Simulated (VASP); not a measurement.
Input of a VASP 6.6.1 run:

File POSCAR:

```
Ni
1.0
    2.3803444238      0.0000000000      0.0000000000
    0.0000000000      2.3803444238      0.0000000000
    0.0000000000      0.0000000000      2.3803444238
Ni
1
Direct
    0.0000000000      0.0000000000      0.0000000000
```

Contents of INCAR.step1:

```
SYSTEM = Ni
  PREC = Accurate
  ENCUT = 520
  ISMEAR = -1
  SIGMA = 0.1
  LREAL = .False.
  LASPH = .True.
  NELM = 60
  NBANDS = 11
  GGA = PE
  ALGO = Normal
  EDIFF = 1E-4
  LWAVE = .True.
  LCHARG = .False.
```

Contents of INCAR.step2:

```
SYSTEM = Ni
  PREC = Accurate
  ENCUT = 520
  EDIFF = 1E-6
  ISMEAR = -1
  SIGMA = 0.1
  LREAL = .False.
  LASPH = .True.
  NELM = 60
  ALGO = Normal
  ISIF = 2
  LWAVE = .False.
  LCHARG = .False.
  METAGGA = R2SCAN
  LMIXTAU = .True.
  NBANDS = 11
  ISTART = 1
```

The input KPOINTS:

```
regular mesh
0
Gamma
  15 15 15
  0 0 0
```

Potentials or basis: VASP PAW PBE potentials, release 64 (Ni).

The run is started by

```bash
$ cat potpaw_PBE.64/Ni/POTCAR > POTCAR
$ cp INCAR.step1 INCAR
$ mpirun -np 1 vasp_std > vasp.out
$ cp INCAR.step2 INCAR
$ mpirun -np 1 vasp_std > vasp.out
```

Q: Estimate the pressure.

A: -13.9 GPa.

Q: Estimate the band gap on the k mesh.

A: Zero (bands 5 and 6 overlap by 1.20 eV).

Caveat: the cell stands under tension; the PAW data sets were made with another functional, which shifts forces and pressure a little; the run has no spin polarisation. Spin polarisation is off, so any magnetic state and its effect on volume and gap are missing.

The r2SCAN single point behind this took 78 s on one MPI rank of Intel Xeon 8259CL. The host was shared with other jobs, which can slow a run.
